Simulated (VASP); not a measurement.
# Ge4MoW (P4/mmm) in VASP: relaxation of cell and atoms with PBE

Aim: the relaxation of cell and atoms of Ge4MoW with PBE.

Program: VASP 6.6.1. These are calculated values, not measurements. Logs are shortened: lines on timing, memory, paths and dates and some standing lists are left out, and cuts for length are marked.

### 1 The cell of the first run

The structure is tetragonal, space group P4/mmm (No. 123). Conventional cell: a = 3.336 Å, b = 3.336 Å, c = 8.315 Å, α = 90.00°, β = 90.00°, γ = 90.00°. Ge (site symmetry 4mm) has 9 Ge at 2.68 to 3.34 Å and 4 Mo at 2.71 Å and 1 W at 2.82 Å within 3.5 Å. Ge (site symmetry 4mm) has 9 Ge at 2.71 to 3.34 Å and 4 W at 2.72 Å and 1 Mo at 2.80 Å within 3.6 Å. Mo (site symmetry 4/mmm) has 10 Ge at 2.71 to 2.80 Å and 4 Mo at 3.34 Å within 3.6 Å. W (site symmetry 4/mmm) has 10 Ge at 2.72 to 2.82 Å and 4 W at 3.34 Å within 3.6 Å.

### 2 Relaxation of cell and atoms, PBE

Input file INCAR:

```
SYSTEM = Ge4MoW
  ALGO = Normal
  EDIFF = 1E-6
  EDIFFG = -0.01
  ENCUT = 600
  GGA = PE
  IBRION = 2
  ISIF = 3
  ISMEAR = 0
  LASPH = .TRUE.
  LCHARG = .FALSE.
  LREAL = .FALSE.
  LWAVE = .FALSE.
  NELM = 60
  NSW = 100
  PREC = Accurate
  SIGMA = 0.1
```

Input file KPOINTS:

```
k-points
0
G
  12 12 6
  0 0 0
```

Input file POSCAR:

```
Ge4MoW
1.0
    3.3361431876      0.0000000000      0.0000000000
    0.0000000000      3.3361431876      0.0000000000
    0.0000000000      0.0000000000      8.3152725374
Ge Mo W
4 1 1
Direct
    0.0000000000      0.0000000000      0.3387486799
    0.5000000000      0.5000000000      0.8370319621
    0.0000000000      0.0000000000      0.6612513201
    0.5000000000      0.5000000000      0.1629680379
    0.5000000000      0.5000000000      0.5000000000
    0.0000000000      0.0000000000      0.0000000000
```

Potentials or basis: VASP PAW PBE potentials, release 64 (Ge_d, Mo_sv, W_sv).

Run with:

```console
cat potpaw_PBE.64/Ge_d/POTCAR potpaw_PBE.64/Mo_sv/POTCAR potpaw_PBE.64/W_sv/POTCAR > POTCAR
mpirun -np 1 vasp_std > vasp.out
```

OUTCAR:

```text
SYSTEM = Ge4MoW
   EDIFF = 1E-6
   EDIFFG = -0.01
   ENCUT = 600
   GGA = PE
   IBRION = 2
   ISIF = 3
   ISMEAR = 0
   LASPH = .TRUE.
   LREAL = .FALSE.
   NELM = 60
   NSW = 100
   PREC = Accurate

 ion  position               nearest neighbor table
   1  0.000  0.000  0.339-   3 2.68   5 2.71   5 2.71   5 2.71   5 2.71   4 2.78   4 2.78   4 2.78
                             4 2.78   6 2.82
   2  0.500  0.500  0.837-   4 2.71   6 2.72   6 2.72   6 2.72   6 2.72   3 2.78   3 2.78   3 2.78
                             3 2.78   5 2.80
   3  0.000  0.000  0.661-   1 2.68   5 2.71   5 2.71   5 2.71   5 2.71   2 2.78   2 2.78   2 2.78
                             2 2.78   6 2.82
   4  0.500  0.500  0.163-   2 2.71   6 2.72   6 2.72   6 2.72   6 2.72   1 2.78   1 2.78   1 2.78
                             1 2.78   5 2.80
   5  0.500  0.500  0.500-   1 2.71   3 2.71   1 2.71   3 2.71   1 2.71   3 2.71   1 2.71   3 2.71
                             2 2.80   4 2.80
   6  0.000  0.000  0.000-   2 2.72   4 2.72   2 2.72   4 2.72   2 2.72   4 2.72   2 2.72   4 2.72
                             3 2.82   1 2.82

  LATTYP: Found a simple tetragonal cell.
 ALAT       =     3.3361431876
 C/A-ratio  =     2.4924807090

  Lattice vectors:

 A1 = (   3.3361431876,   0.0000000000,   0.0000000000)
 A2 = (   0.0000000000,   3.3361431876,   0.0000000000)
 A3 = (   0.0000000000,   0.0000000000,   8.3152725374)

Analysis of symmetry for initial positions (statically):
=====================================================================
 Subroutine PRICEL returns:
 Original cell was already a primitive cell.

 Routine SETGRP: Setting up the symmetry group for a
 simple tetragonal supercell.

 Subroutine GETGRP returns: Found 16 space group operations
 (whereof 16 operations were pure point group operations)
 out of a pool of 16 trial point group operations.

The static configuration has the point symmetry D_4h.

Analysis of symmetry for dynamics (positions and initial velocities):
=====================================================================
 Subroutine PRICEL returns:
 Original cell was already a primitive cell.

 Routine SETGRP: Setting up the symmetry group for a
 simple tetragonal supercell.

 Subroutine GETGRP returns: Found 16 space group operations
 (whereof 16 operations were pure point group operations)
 out of a pool of 16 trial point group operations.

The dynamic configuration has the point symmetry D_4h.

 Subroutine INISYM returns: Found 16 space group operations
 (whereof 16 operations are pure point group operations),
[... 113 lines left out ...]
   TEBEG  =    0.0;   TEEND  =   0.0 temperature during run
   PSTRESS=    0.0 pullay stress
   NELECT =      84.0000    total number of electrons
   NUPDOWN=      -1.0000    fix difference up-down
   EMIN   =  10.00;   EMAX   =-10.00  energy-range for DOS
   EFERMI =   0.00;   METHOD = LEGACY
   ISMEAR =     0;   SIGMA  =   0.10  broadening in eV -4-tet -1-fermi 0-gaus
   EFERMI_NEDOS =   21; number of points for ismear=-14 and -15
   IALGO  =     38    algorithm
   IMIX   =      4    mixing-type and parameters
     AMIX     =   0.40;   BMIX     =  1.00
     AMIX_MAG =   1.60;   BMIX_MAG =  1.00
  volume/ion in A,a.u.               =      15.42       104.09
  Fermi-wavevector in a.u.,A,eV,Ry     =   1.585061  2.995331 34.183526  2.512418
  Thomas-Fermi vector in A             =   2.684583
   LORBIT       =      0    0 simple, 1 ext, 2 COOP (PROOUT), +10 PAW based schemes
   GGA     = PE    functional components
   LHFCALC =     F    Hartree Fock is set to
   AEXX    =    0.0000 exact exchange contribution
   IVDW    =     0    specifies the selected vdW correction
   LEPSILON=     F    determine dielectric tensor
   LRPA    =     F    only Hartree local field effects (RPA)
 conjugate gradient relaxation of ions
 non-spin polarized calculation
 Gauss-broadening in eV      SIGMA  =   0.10
  energy-cutoff  :      600.00
  volume of cell :       92.55
 maximum number of plane-waves:      3118
 NGX is ok and might be reduce to    28

--------------------------------------- Ionic step        1  -------------------------------------------

 number of electron      83.9999977 magnetization

 Free energy of the ion-electron system (eV)
  ---------------------------------------------------
  ext. energy  EPLUGINS =         0.00000000
  ---------------------------------------------------
  free energy    TOTEN  =       -42.14612198 eV

  energy without entropy =      -42.13797692  energy(sigma->0) =      -42.14204945

------------------------ aborting loop because EDIFF is reached ----------------------------------------

  FORCE on cell =-STRESS in cart. coord.  units (eV):
  Direction    XX          YY          ZZ          XY          YZ          ZX
  --------------------------------------------------------------------------------------
  -------------------------------------------------------------------------------------
  Total        0.2858430      0.2858430     -0.3820915      0.0000000      0.0000000      0.0000000
  in kB        4.9484851      4.9484851     -6.6147305      0.0000000      0.0000000      0.0000000
  external PRESSURE =       1.0940799 kB  Pullay stress =       0.0000000 kB
[... 147 lines left out ...]
--------------------------------------- Ionic step        5  -------------------------------------------

 number of electron      83.9999986 magnetization

 Free energy of the ion-electron system (eV)
  ---------------------------------------------------
  ext. energy  EPLUGINS =         0.00000000
  ---------------------------------------------------
  free energy    TOTEN  =       -42.14721310 eV

  energy without entropy =      -42.13941523  energy(sigma->0) =      -42.14331417

 E-fermi :  10.0555     XC(G=0): -12.7813

 val. band max:       10.0406611440   @ k =   0.3333   0.0000   0.0000
 cond. band min:      10.0570046703   @ k =   0.1667   0.1667   0.0000
 fundamental gap:      0.0163435262
 Fermi energy:        10.0555319784

 k-point     1 :       0.0000    0.0000    0.0000
  band No.  band energies     occupation
      1     -64.0229      2.00000
      2     -50.8360      2.00000
      3     -28.2262      2.00000
      4     -28.2208      2.00000
      5     -28.2208      2.00000
      6     -24.9486      2.00000
[... 1261 lines left out ...]
     49      13.7389      0.00000
     50      13.9888      0.00000

 [... further k-points ...]

------------------------ aborting loop because EDIFF is reached ----------------------------------------

  FORCE on cell =-STRESS in cart. coord.  units (eV):
  Direction    XX          YY          ZZ          XY          YZ          ZX
  --------------------------------------------------------------------------------------
  -------------------------------------------------------------------------------------
  Total        0.0223626      0.0223626      0.0174773      0.0000000     -0.0000000     -0.0000000
  in kB        0.3870023      0.3870023      0.3024592      0.0000000     -0.0000000     -0.0000000
  external PRESSURE =       0.3588213 kB  Pullay stress =       0.0000000 kB
[... 21 lines left out ...]
  FREE ENERGIE OF THE ION-ELECTRON SYSTEM (eV)
  ---------------------------------------------------
  free  energy   TOTEN  =       -42.1472131029 eV

  energy  without entropy=      -42.1394152279  energy(sigma->0) =      -42.14331417

 reached required accuracy - stopping structural energy minimisation
```

CONTCAR:

```text
Ge4MoW
   1.00000000000000
     3.3413410531613552    0.0000000000000000    0.0000000000000000
    -0.0000000000000000    3.3413410531613552    0.0000000000000000
    -0.0000000000000000    0.0000000000000000    8.2923497080665225
  Ge              Mo              W
     4     1     1
Direct
     1.0000000000000000    1.0000000000000000    0.3385944338969581
     0.5000000000000000    0.5000000000000000    0.8372655469565431
     1.0000000000000000    0.0000000000000000    0.6614055661030419
     0.5000000000000000    0.5000000000000000    0.1627344530434569
     0.5000000000000000    0.5000000000000000    0.5000000000000000
     0.0000000000000000    0.0000000000000000    0.0000000000000000

  0.00000000E+00  0.00000000E+00  0.00000000E+00
  0.00000000E+00  0.00000000E+00  0.00000000E+00
  0.00000000E+00  0.00000000E+00  0.00000000E+00
  0.00000000E+00  0.00000000E+00  0.00000000E+00
  0.00000000E+00  0.00000000E+00  0.00000000E+00
  0.00000000E+00  0.00000000E+00  0.00000000E+00
```

Wall time 32 min (1 thread of AMD EPYC 7R43 (Zen 3), shared host); peak memory 0.6 GiB.

What came out:

- Free energy: -42.1472 eV
- Relaxed volume: 15.43 Å³/atom
- Relaxed cell: a = 3.341 Å, b = 3.341 Å, c = 8.292 Å, α = 90.00°, β = 90.00°, γ = 90.00°
- Space group after relaxing (to 0.1 Å): P4/mmm (No. 123)
- Energy gained by relaxing: 0.2 meV/atom
- Ionic steps: 5
- Pressure after relaxing: 0.0 GPa
- Largest force after relaxing: 0.007 eV/Å
- Band gap on the k mesh: zero (bands 42 and 43 overlap by 1.15 eV)

Forces on the atoms (eV/Å):
```
Ge   0.000  0.000 -0.007
Ge   0.000  0.000 -0.002
Ge   0.000  0.000  0.007
Ge   0.000  0.000  0.002
Mo   0.000  0.000  0.000
W    0.000  0.000  0.000
```

Step by step:
| step | energy change (eV) | largest force (eV/Å) | pressure (GPa) | volume (Å³) |
| --- | --- | --- | --- | --- |
| 1 | 0.0000 | 0.0443 | 0.11 | 92.55 |
| 2 | -0.0010 | 0.0213 | -0.09 | 92.69 |
| 3 | -0.0011 | 0.0191 | -0.11 | 92.66 |
| 4 | -0.0011 | 0.0187 | -0.06 | 92.66 |
| 5 | -0.0011 | 0.0075 | 0.04 | 92.58 |

Final structure:
```
CELL_PARAMETERS angstrom
3.34134 0.00000 0.00000
0.00000 3.34134 0.00000
0.00000 0.00000 8.29235
ATOMIC_POSITIONS crystal
Ge 0.00000 0.00000 0.33859
Ge 0.50000 0.50000 0.83727
Ge 0.00000 0.00000 0.66141
Ge 0.50000 0.50000 0.16273
Mo 0.50000 0.50000 0.50000
W 0.00000 0.00000 0.00000
```

Caveat: spin-orbit coupling is left out, which moves the levels of the heavy elements.
